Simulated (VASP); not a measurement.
Set up this calculation in VASP 6.6.1, as the native input.

```yaml
Task: single point
Functional: r2SCAN
Potentials_or_basis: VASP PAW PBE potentials, release 64 (C)
Cutoff: 660 eV
k_mesh: 13 × 13 × 4
Occupations: methfessel-paxton, width 0.1 eV
Spin: no spin polarisation
Dipole_correction: no
Further_INCAR_settings: ALGO = Normal; EDIFF = 1e-06; NBANDS = 11
```

System: C, a slab with vacuum.

```
C
1.0
     2.47647    0.00000    0.00000
    -1.23823    2.14469    0.00000
     0.00000    0.00000    8.59425
C
2
Direct
  0.33333 0.66667 0.00000
  0.66667 0.33333 0.00000
```

The input as run:

POSCAR

```
C
1.0
    2.4764698462      0.0000000000      0.0000000000
   -1.2382349231      2.1446861857      0.0000000000
    0.0000000000      0.0000000000      8.5942508476
C
2
Direct
    0.3333333333      0.6666666667      0.0000000000
    0.6666666667      0.3333333333      0.0000000000
```

INCAR.step1

```
  PREC = Accurate
  ENCUT = 660
  ISMEAR = 1
  SIGMA = 0.1
  LREAL = F
  LASPH = T
  NELM = 120
  NBANDS = 11
  GGA = PE
  ALGO = Normal
  EDIFF = 1E-5
  LWAVE = T
  LCHARG = F
  GGA_COMPAT = F
```

INCAR.step2

```
  PREC = Accurate
  ENCUT = 660
  EDIFF = 1E-6
  ISMEAR = 1
  SIGMA = 0.1
  LREAL = F
  LASPH = T
  NELM = 120
  ALGO = Normal
  ISIF = 2
  LWAVE = F
  LCHARG = T
  METAGGA = R2SCAN
  LMIXTAU = T
  LELF = T
  LVHAR = T
  NBANDS = 11
  ISTART = 1
  GGA_COMPAT = F
```

KPOINTS

```
Automatic mesh
0
Gamma
  13 13 4
```

Potentials or basis: VASP PAW PBE potentials, release 64 (C).

Run with:

```console
$ cat potpaw_PBE.64/C/POTCAR > POTCAR
$ cp INCAR.step1 INCAR
$ mpirun -np 1 vasp_std > vasp.out
$ cp INCAR.step2 INCAR
$ mpirun -np 1 vasp_std > vasp.out
```

It took 3.6 min on 1 thread of Intel Xeon 8481C (shared host), peak memory 0.21 GiB.
